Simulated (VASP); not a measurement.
Crystal: HPbNO4.

```xyz
7
Lattice="3.8571 0.0018 -0.0366 0.1735 4.3344 -0.0165 0.7580 0.8387 5.8766" Properties=species:S:1:pos:R:3 pbc="T T T"
H     2.6784    4.0493    1.1289
Pb    3.2640    2.7055    5.3570
N     3.1776    1.4531    2.9117
O     1.3252    2.6900    4.5562
O     2.9731    4.6255    2.8902
O     2.3661    4.0462    0.1903
O     3.3249    2.1006    1.8421
```

Base run:

| Quantity | Value |
| --- | --- |
| Program | VASP 6.6.1 |
| Functional | PBEsol |
| Potentials or basis | VASP PAW PBE potentials, release 64 (H, Pb_d, N, O) |
| Cutoff | 520 eV |
| k mesh | 7 × 6 × 5 |
| Occupations | fermi-dirac, width 0.05 eV |
| Spin | no spin polarisation |

Its results: band gap on the k mesh 0.36 eV (least direct gap 0.58 eV); pressure -2.4 GPa; largest force 0.364 eV/Å.

**Question.** The run is repeated on the same cell with these changes: functional from PBEsol to PBE; cutoff from 520 eV to 600 eV; k mesh from 7 × 6 × 5 to 5 × 4 × 3. What comes out?

**Answer.** Band gap on the k mesh 0.56 eV (least direct gap 0.93 eV); pressure 0.5 GPa; largest force 0.606 eV/Å.

Several settings changed at once.

Caveats: the standard files for N, O and F lose accuracy on very short bonds; spin-orbit coupling is left out, which moves the levels of the heavy elements; the PAW data sets were made with another functional, which shifts forces and pressure a little (at least some runs).

A k mesh can miss the band edges.

Wall-clock times with 7 atoms in the input: PBE single point, 60 s on one MPI rank of Intel Xeon 6975P-C (Granite Rapids); PBEsol single point, 2.9 min on one MPI rank of AMD EPYC 9R45 (Zen 5). Launch command: `mpirun -np 1 vasp_std > vasp.out`. Each time covers all that its run computed. The hosts were shared, so the times are rough.
